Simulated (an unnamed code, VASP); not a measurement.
## PtSe2 in VASP and in the unnamed code

```xyz
3
Lattice="3.7289 0.0000 0.0000 -1.8645 3.2293 0.0000 0.0000 0.0000 5.0487" Properties=species:S:1:pos:R:3 pbc="T T T"
Pt    0.0000    0.0000    0.0000
Se    0.0000    2.1529    1.2896
Se    1.8645    1.0764    3.7591
```

Alike in both runs: task single point; functional r2SCAN; k mesh 6 × 6 × 4; occupations gaussian, width 0.05 eV; non-collinear spin, spin-orbit coupling.

|  | VASP | unnamed code |
| --- | --- | --- |
| version | VASP 6.6.1 | unnamed code |
| potentials or method | VASP PAW PBE potentials, release 64 (Pt, Se) | plane waves, PAW |
| plane-wave cutoff (eV) | 520 | 500 |
| valence electrons in the cell | 22 | 50 |

```tsv
	VASP	unnamed code	unnamed code less VASP
pressure (GPa)	3.3	3.1	-0.23
traceless stress, the component that is largest in VASP (GPa)	0.06	0.16	+0.100
rms of the force components (eV/Å)	0.013	0.007	-0.0068
```

VASP's potentials were made for PBE, not for r2SCAN. Atom by atom the forces differ by 0.020 eV/Å (rms over components). VASP's potentials hold 22 valence electrons a cell and the unnamed code's 50, so a difference there can come from the potentials and not from the codes.

Run times:

|  | VASP | unnamed code |
| --- | --- | --- |
| wall time | not given | 213 s |
| run on | 1 core | 4 threads |
| processor | Intel Xeon Platinum 8488C (Sapphire Rapids) | Arm Neoverse V1 |
| launch command | `mpirun -np 1 vasp_ncl > vasp.out` | `dft run input.yaml --threads 4 --pin off --max-ram 9216MiB --backend cpu --events-out ev --progress --plain --runs-dir out` |

Each time is that of a single run on a shared host, so it is rough. A time includes anything else that the run computed. The unnamed code was a development build.
